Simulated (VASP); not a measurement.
# HfTe5Mo (P4/mmm) in VASP: further runs

Runs on HfTe5Mo. Level: PBE. Tasks: single point.

Everything below comes from runs of VASP 6.6.1. Logs are shortened: lines on timing, memory, paths and dates and some standing lists are left out, and cuts for length are marked.

### Step 1. The cell of the first run

Symmetry: P4/mmm, No. 123, tetragonal system. Conventional cell: a = 5.011 Å, b = 5.011 Å, c = 7.181 Å, α = 90.00°, β = 90.00°, γ = 90.00°. Within 4.0 Å of Hf (site symmetry 4/mmm) lie 10 Te at 3.04 to 3.59 Å. Within 4.0 Å of Te (site symmetry 2mm) lie 2 Hf at 3.04 Å and 8 Te at 3.13 to 3.75 Å and 2 Mo at 3.13 Å. Within 4.1 Å of Te (site symmetry 4/mmm) lie 8 Te at 3.13 Å and 4 Mo at 3.54 Å and 2 Hf at 3.59 Å. Within 4.1 Å of Mo (site symmetry 4/mmm) lie 12 Te at 3.13 to 3.54 Å.

The cell was generated, and may not be a known phase.

### Step 2. Single point, PBE

Input file INCAR:

```
PREC = Accurate
ENCUT = 500
EDIFF = 1E-6
ISMEAR = 0
SIGMA = 0.2
LREAL = False
LASPH = True
NELM = 120
ALGO = Normal
ISIF = 2
LWAVE = False
LCHARG = False
GGA = PE
NBANDS = 36
GGA_COMPAT = False
```

Input file KPOINTS:

```
Automatic mesh
0
Gamma
  4 4 2
```

Input file POSCAR:

```
HfTe5Mo
1.0
    5.0111605813      0.0000000000      0.0000000000
    0.0000000000      5.0111605813      0.0000000000
    0.0000000000      0.0000000000      7.1805317961
Hf Te Mo
1 5 1
Direct
    0.0000000000      0.0000000000      0.5000000000
    0.0000000000      0.5000000000      0.2612905507
    0.0000000000      0.5000000000      0.7387094493
    0.5000000000      0.0000000000      0.2612905507
    0.5000000000      0.0000000000      0.7387094493
    0.0000000000      0.0000000000      0.0000000000
    0.5000000000      0.5000000000      0.0000000000
```

Potentials or basis: VASP PAW PBE potentials, release 64 (Hf_pv, Te, Mo_sv).

Started as:

```sh
$ cat potpaw_PBE.64/Hf_pv/POTCAR potpaw_PBE.64/Te/POTCAR potpaw_PBE.64/Mo_sv/POTCAR > POTCAR
$ mpirun -np 1 vasp_std > vasp.out
```

OUTCAR:

```text
PREC = Accurate
   ENCUT = 500
   EDIFF = 1E-6
   ISMEAR = 0
   LREAL = False
   LASPH = True
   NELM = 120
   ISIF = 2
   GGA = PE

 ion  position               nearest neighbor table
   1  0.000  0.000  0.500-   2 3.04   3 3.04   4 3.04   5 3.04   2 3.04   3 3.04   4 3.04   5 3.04
                             6 3.59   6 3.59
   2  0.000  0.500  0.261-   1 3.04   1 3.04   7 3.13   6 3.13   6 3.13   7 3.13   3 3.43   4 3.54
                             4 3.54   4 3.54   4 3.54
   3  0.000  0.500  0.739-   1 3.04   1 3.04   7 3.13   6 3.13   6 3.13   7 3.13   2 3.43   5 3.54
                             5 3.54   5 3.54   5 3.54
   4  0.500  0.000  0.261-   1 3.04   1 3.04   7 3.13   7 3.13   6 3.13   6 3.13   5 3.43   2 3.54
                             2 3.54   2 3.54   2 3.54
   5  0.500  0.000  0.739-   1 3.04   1 3.04   7 3.13   7 3.13   6 3.13   6 3.13   4 3.43   3 3.54
                             3 3.54   3 3.54   3 3.54
   6  0.000  0.000  0.000-   2 3.13   3 3.13   4 3.13   5 3.13   2 3.13   3 3.13   4 3.13   5 3.13
                             7 3.54   7 3.54   7 3.54   7 3.54   1 3.59   1 3.59
   7  0.500  0.500  0.000-   2 3.13   3 3.13   4 3.13   5 3.13   4 3.13   5 3.13   2 3.13   3 3.13
                             6 3.54   6 3.54   6 3.54   6 3.54

  LATTYP: Found a simple tetragonal cell.
 ALAT       =     5.0111605813
 C/A-ratio  =     1.4329079421

  Lattice vectors:

 A1 = (   5.0111605813,   0.0000000000,   0.0000000000)
 A2 = (   0.0000000000,   5.0111605813,   0.0000000000)
 A3 = (   0.0000000000,   0.0000000000,   7.1805317961)

Analysis of symmetry for initial positions (statically):
=====================================================================
 Subroutine PRICEL returns:
 Original cell was already a primitive cell.

 Routine SETGRP: Setting up the symmetry group for a
 simple tetragonal supercell.

 Subroutine GETGRP returns: Found 16 space group operations
 (whereof 16 operations were pure point group operations)
 out of a pool of 16 trial point group operations.

The static configuration has the point symmetry D_4h.

Analysis of symmetry for dynamics (positions and initial velocities):
=====================================================================
 Subroutine PRICEL returns:
 Original cell was already a primitive cell.

 Routine SETGRP: Setting up the symmetry group for a
 simple tetragonal supercell.

 Subroutine GETGRP returns: Found 16 space group operations
 (whereof 16 operations were pure point group operations)
 out of a pool of 16 trial point group operations.

The dynamic configuration has the point symmetry D_4h.

 Subroutine INISYM returns: Found 16 space group operations
 (whereof 16 operations are pure point group operations),
 and found     1 'primitive' translations

----------------------------------------------------------------------------------------

                                     Primitive cell

  volume of cell :     180.3156

  direct lattice vectors                    reciprocal lattice vectors
     5.011160581  0.000000000  0.000000000     0.199554571  0.000000000  0.000000000
     0.000000000  5.011160581  0.000000000     0.000000000  0.199554571  0.000000000
     0.000000000  0.000000000  7.180531796     0.000000000  0.000000000  0.139265451

  length of vectors
     5.011160581  5.011160581  7.180531796     0.199554571  0.199554571  0.139265451

  position of ions in fractional coordinates (direct lattice)
     0.000000000  0.000000000  0.500000000
     0.000000000  0.500000000  0.261290551
     0.000000000  0.500000000  0.738709449
     0.500000000  0.000000000  0.261290551
     0.500000000  0.000000000  0.738709449
     0.000000000  0.000000000  0.000000000
     0.500000000  0.500000000  0.000000000

  ion indices of the primitive-cell ions
   primitive index   ion index
                 1           1
                 2           2
                 3           3
                 4           4
                 5           5
                 6           6
                 7           7

----------------------------------------------------------------------------------------

 KPOINTS: Automatic mesh

Automatic generation of k-mesh.
 Grid dimensions read from file:
 generate k-points for:    4    4    2

 Generating k-lattice:

  Cartesian coordinates                     Fractional coordinates (reciprocal lattice)
     0.049888643  0.000000000  0.000000000     0.250000000  0.000000000  0.000000000
     0.000000000  0.049888643  0.000000000     0.000000000  0.250000000  0.000000000
     0.000000000  0.000000000  0.069632726     0.000000000  0.000000000  0.500000000

  Length of vectors
     0.049888643  0.049888643  0.069632726

  Shift w.r.t. Gamma in fractional coordinates (k-lattice)
     0.000000000  0.000000000  0.000000000

 Subroutine IBZKPT returns following result:
 ===========================================

 Found     12 irreducible k-points:

 Following reciprocal coordinates:
            Coordinates               Weight
  0.000000  0.000000  0.000000      1.000000
  0.250000  0.000000  0.000000      4.000000
  0.500000  0.000000  0.000000      2.000000
  0.250000  0.250000  0.000000      4.000000
  0.500000  0.250000  0.000000      4.000000
  0.500000  0.500000  0.000000      1.000000
  0.000000  0.000000  0.500000      1.000000
  0.250000  0.000000  0.500000      4.000000
  0.500000  0.000000  0.500000      2.000000
  0.250000  0.250000  0.500000      4.000000
  0.500000  0.250000  0.500000      4.000000
  0.500000  0.500000  0.500000      1.000000
   k-points           NKPTS =     12   k-points in BZ     NKDIM =     12   number of bands    NBANDS=     36
   number of dos      NEDOS =    301   number of ions     NIONS =      7
   total plane-waves  NPLWV =  86400
   dimension x,y,z NGX =    40 NGY =   40 NGZ =   54
   dimension x,y,z NGXF=    80 NGYF=   80 NGZF=  108
   ions per type =               1   5   1
   NGX,Y,Z   is equivalent  to a cutoff of  13.27, 13.27, 12.50 a.u.
   NGXF,Y,Z  is equivalent  to a cutoff of  26.54, 26.54, 25.00 a.u.
 SYSTEM =  unknown system
   PREC   = accura    normal or accurate (medium, high low for compatibility)
   ISTART =      0    job   : 0-new  1-cont  2-samecut
   ICHARG =      2    charge: 1-file 2-atom 10-const
   ISPIN  =      1    spin polarized calculation?
   LNONCOLLINEAR =      F non collinear calculations
   LSORBIT =      F    spin-orbit coupling
   LASPH  =      T    aspherical Exc in radial PAW
   ENCUT  =  500.0 eV  36.75 Ry    6.06 a.u.   9.14  9.14 13.09*2*pi/ulx,y,z
   NELM   =    120;   NELMIN=  2; NELMDL= -5     # of ELM steps
   EDIFF  = 0.1E-05   stopping-criterion for ELM
   LREAL  =      F    real-space projection
   EDIFFG = 0.1E-04   stopping-criterion for IOM
   NSW    =      0    number of steps for IOM
   IBRION =     -1    ionic relax: 0-MD 1-quasi-New 2-CG
   NFREE  =      0    steps in history (QN), initial steepest desc. (CG)
   ISIF   =      2    stress and relaxation
   ISYM   =      2    0-nonsym 1-usesym 2-fastsym
   POTIM  = 0.5000    time-step for ionic-motion
   TEBEG  =    0.0;   TEEND  =   0.0 temperature during run
   PSTRESS=    0.0 pullay stress
   NELECT =      54.0000    total number of electrons
   NUPDOWN=      -1.0000    fix difference up-down
   EMIN   =  10.00;   EMAX   =-10.00  energy-range for DOS
   EFERMI =   0.00;   METHOD = LEGACY
   ISMEAR =     0;   SIGMA  =   0.20  broadening in eV -4-tet -1-fermi 0-gaus
   EFERMI_NEDOS =   21; number of points for ismear=-14 and -15
   IALGO  =     38    algorithm
   IMIX   =      4    mixing-type and parameters
     AMIX     =   0.40;   BMIX     =  1.00
     AMIX_MAG =   1.60;   BMIX_MAG =  1.00
  volume/ion in A,a.u.               =      25.76       173.83
  Fermi-wavevector in a.u.,A,eV,Ry     =   1.095288  2.069794 16.322308  1.199656
  Thomas-Fermi vector in A             =   2.231609
   LORBIT       =      0    0 simple, 1 ext, 2 COOP (PROOUT), +10 PAW based schemes
   GGA     = PE    functional components
   LHFCALC =     F    Hartree Fock is set to
   AEXX    =    0.0000 exact exchange contribution
   IVDW    =     0    specifies the selected vdW correction
   LEPSILON=     F    determine dielectric tensor
   LRPA    =     F    only Hartree local field effects (RPA)
 non-spin polarized calculation
 Gauss-broadening in eV      SIGMA  =   0.20
  energy-cutoff  :      500.00
  volume of cell :      180.32
 maximum number of plane-waves:      4604
 NGX is ok and might be reduce to    40

 number of electron      54.0000002 magnetization

 Free energy of the ion-electron system (eV)
  ---------------------------------------------------
  ext. energy  EPLUGINS =         0.00000000
  ---------------------------------------------------
  free energy    TOTEN  =       -34.86873633 eV

  energy without entropy =      -34.77303037  energy(sigma->0) =      -34.82088335

 E-fermi :   8.2508     XC(G=0): -10.4165

 val. band max:        8.2301705664   @ k =   0.5000   0.0000   0.5000
 cond. band min:       8.2615784860   @ k =   0.2500   0.0000   0.0000
 fundamental gap:      0.0314079196
 Fermi energy:         8.2507528516

 k-point     1 :       0.0000    0.0000    0.0000
  band No.  band energies     occupation
      1     -52.9849      2.00000
      2     -27.0646      2.00000
      3     -27.0646      2.00000
      4     -26.9818      2.00000
      5     -23.3157      2.00000
      6     -23.3157      2.00000
[... 28 lines left out ...]
     35      11.3170      0.00000
     36      11.7089      0.00000

 k-point     2 :       0.2500    0.0000    0.0000
  band No.  band energies     occupation
      1     -52.9849      2.00000
      2     -27.0654      2.00000
      3     -27.0646      2.00000
      4     -26.9817      2.00000
      5     -23.3183      2.00000
      6     -23.3156      2.00000
[... 28 lines left out ...]
     35      11.5787      0.00000
     36      11.6281      0.00000
[... 349 lines left out ...]
     35      11.1131      0.00000
     36      11.5479      0.00000

 k-point    12 :       0.5000    0.5000    0.5000
  band No.  band energies     occupation
      1     -52.9849      2.00000
      2     -27.0661      2.00000
      3     -27.0661      2.00000
      4     -26.9813      2.00000
      5     -23.3207      2.00000
      6     -23.3207      2.00000
[... 28 lines left out ...]
     35      11.3566      0.00000
     36      11.6634      0.00000

------------------------ aborting loop because EDIFF is reached ----------------------------------------

  FORCE on cell =-STRESS in cart. coord.  units (eV):
  Direction    XX          YY          ZZ          XY          YZ          ZX
  --------------------------------------------------------------------------------------
  -------------------------------------------------------------------------------------
  Total       -0.3548591     -0.3548591     -0.1446080      0.0000000      0.0000000      0.0000000
  in kB       -3.1530680     -3.1530680     -1.2849007      0.0000000      0.0000000      0.0000000
  external PRESSURE =      -2.5303455 kB  Pullay stress =       0.0000000 kB

 VOLUME and BASIS-vectors are now :
 -----------------------------------------------------------------------------
  energy-cutoff  :      500.00
  volume of cell :      180.32
      direct lattice vectors                 reciprocal lattice vectors
     5.011160581  0.000000000  0.000000000     0.199554571  0.000000000  0.000000000
     0.000000000  5.011160581  0.000000000     0.000000000  0.199554571  0.000000000
     0.000000000  0.000000000  7.180531796     0.000000000  0.000000000  0.139265451

 POSITION                                       TOTAL-FORCE (eV/Angst)
 -----------------------------------------------------------------------------------
      0.00000      0.00000      3.59027        -0.000000      0.000000      0.000000
      0.00000      2.50558      1.87621        -0.000000      0.000000      0.046498
      0.00000      2.50558      5.30433         0.000000     -0.000000     -0.046498
      2.50558      0.00000      1.87621        -0.000000      0.000000      0.046498
      2.50558      0.00000      5.30433         0.000000      0.000000     -0.046498
      0.00000      0.00000      0.00000        -0.000000      0.000000      0.000000
      2.50558      2.50558      0.00000        -0.000000      0.000000      0.000000
 -----------------------------------------------------------------------------------
    total drift:                                0.000000     -0.000000     -0.000000

  FREE ENERGIE OF THE ION-ELECTRON SYSTEM (eV)
  ---------------------------------------------------
  free  energy   TOTEN  =       -34.8687363265 eV

  energy  without entropy=      -34.7730303726  energy(sigma->0) =      -34.82088335
```

It took 2.9 min on 1 thread of AMD EPYC 7R43 (Zen 3), shared host; peak memory 0.27 GiB.

Results:

| Property | Result |
| --- | --- |
| Free energy | -34.8687 eV |
| Pressure | -0.3 GPa |
| Largest force | 0.046 eV/Å |
| Band gap on the k mesh | zero (bands 27 and 28 overlap by 1.23 eV) |

Forces in eV/Å, atoms in the order of the input:
```
Hf   0.000  0.000  0.000
Te   0.000  0.000  0.046
Te   0.000  0.000 -0.046
Te   0.000  0.000  0.046
Te   0.000  0.000 -0.046
Te   0.000  0.000  0.000
Mo   0.000  0.000  0.000
```

Caveat: the k points lie up to 0.44 Å⁻¹ apart, too coarse for converged energies and pressures of a metal; spin-orbit coupling is left out, which moves the levels of the heavy elements.

### Step 3. Single point, PBE

This run uses another cell than the first one, of 51.97 Å³/atom.

Input file INCAR:

```
PREC     = Accurate       # precision mode
ENCUT    = 500            # plane-wave cutoff, eV
EDIFF    = 1E-6           # SCF threshold, eV
ISMEAR   = 0              # smearing method
SIGMA    = 0.2            # smearing width, eV
LREAL    = F              # projectors in reciprocal space
LASPH    = T              # aspherical terms in the spheres
NELM     = 120            # most SCF steps
ALGO     = Normal         # electronic algorithm
ISIF     = 2              # what is computed and relaxed
LWAVE    = F              # write WAVECAR
LCHARG   = F              # write CHGCAR
GGA      = PE             # functional
NBANDS   = 36             # bands
GGA_COMPAT= F
```

Input file KPOINTS:

```
regular mesh
0
Gamma
  3 3 3
```

Input file POSCAR:

```
HfTe5Mo
1.0
    8.4585540851      0.0000000000      0.0000000000
    0.0000000000      8.4585540851      0.0000000000
    0.0000000000      0.0000000000      5.0845394642
Hf Te Mo
1 5 1
Direct
    0.5000000000      0.5000000000      0.5000000000
    0.1820357984      0.5000000000      0.5000000000
    0.8179642016      0.5000000000      0.5000000000
    0.5000000000      0.1820357984      0.5000000000
    0.5000000000      0.8179642016      0.5000000000
    0.0000000000      0.0000000000      0.5000000000
    0.0000000000      0.0000000000      0.0000000000
```

Potentials or basis: VASP PAW PBE potentials, release 64 (Hf_pv, Te, Mo_sv).

Started as:

```sh
$ cat potpaw_PBE.64/Hf_pv/POTCAR potpaw_PBE.64/Te/POTCAR potpaw_PBE.64/Mo_sv/POTCAR > POTCAR
$ mpirun -np 1 vasp_std > vasp.out
```

It took 3.5 min on 1 thread of AMD EPYC 7R43 (Zen 3), shared host; peak memory 0.4 GiB.

Results (log left out):

```
Free energy            : -29.0168 eV
Pressure               : 0.3 GPa
Largest force          : 0.021 eV/Å
Band gap on the k mesh : zero (bands 27 and 28 overlap by 0.21 eV)
```

Forces on the atoms (eV/Å):
```
Hf   0.000  0.000  0.000
Te  -0.021  0.000  0.000
Te   0.021  0.000  0.000
Te   0.000 -0.021  0.000
Te   0.000  0.021  0.000
Te   0.000  0.000  0.000
Mo   0.000  0.000  0.000
```

Stress tensor (GPa, compression positive):
```
 0.46  0.00  0.00
 0.00  0.46  0.00
 0.00  0.00 -0.01
```

Levels at points of the mesh, in eV from the Fermi level:
| k point | band 24 | band 25 | band 26 | band 27 | band 28 | band 29 | band 30 | band 31 |
| --- | --- | --- | --- | --- | --- | --- | --- | --- |
| (0.00, 0.00, 0.00) | -0.70 | -0.51 | -0.51 | -0.17 | -0.01 | 0.00 | 0.32 | 0.79 |

Caveat: the k points lie up to 0.41 Å⁻¹ apart; spin-orbit coupling is left out, which moves the levels of the heavy elements.

The gap in the log of VASP goes by the Fermi energy; the results here count the filled bands.